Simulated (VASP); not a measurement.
Write the native input for VASP 6.6.1 that does the following.

* Task: single point
* Functional: PBE
* Dispersion: D3(BJ)
* Potentials or basis: VASP PAW PBE potentials, release 64 (O_h, C_h)
* Cutoff: 1000 eV
* k mesh: 1 × 1 × 1
* Occupations: gaussian, width 0.01 eV
* Spin: no spin polarisation
* Dipole correction: no
* Further INCAR settings: ALGO = Normal; EDIFF = 1e-06; NBANDS = 12; NELMDL = -8

The structure of OC lies in POSCAR:

```
CO
1.0
   12.0000000000      0.0000000000      0.0000000000
    0.0000000000     12.5000000000      0.0000000000
    0.0000000000      0.0000000000     13.0000000000
O C
1 1
Direct
    0.5000000000      0.5000000000      0.5436613300
    0.5000000000      0.5000000000      0.4563386700
```

The input as run:

INCAR

```
PREC = Accurate
ENCUT = 1000
EDIFF = 1E-6
ISMEAR = 0
SIGMA = 0.01
LREAL = False
LASPH = True
NELM = 120
ALGO = Normal
ISIF = 2
LWAVE = False
LCHARG = False
GGA = PE
IVDW = 12
NBANDS = 12
GGA_COMPAT = False
NELMDL = -8
```

KPOINTS

```
regular mesh
0
Gamma
  1 1 1
```

Potentials or basis: VASP PAW PBE potentials, release 64 (O_h, C_h).

Launch:

```sh
$ cat potpaw_PBE.64/O_h/POTCAR potpaw_PBE.64/C_h/POTCAR > POTCAR
$ mpirun -np 1 vasp_gam > vasp.out
```

It gave:

* Largest force: 0.039 eV/Å
* Gap between the frontier levels: 6.98 eV
* Dispersion energy per atom: -0.006 eV

Wall time 5.6 min on 1 thread of Intel(R) Xeon(R) Platinum 8488C (Sapphire Rapids), with other jobs on the host, peak memory 3.2 GiB.
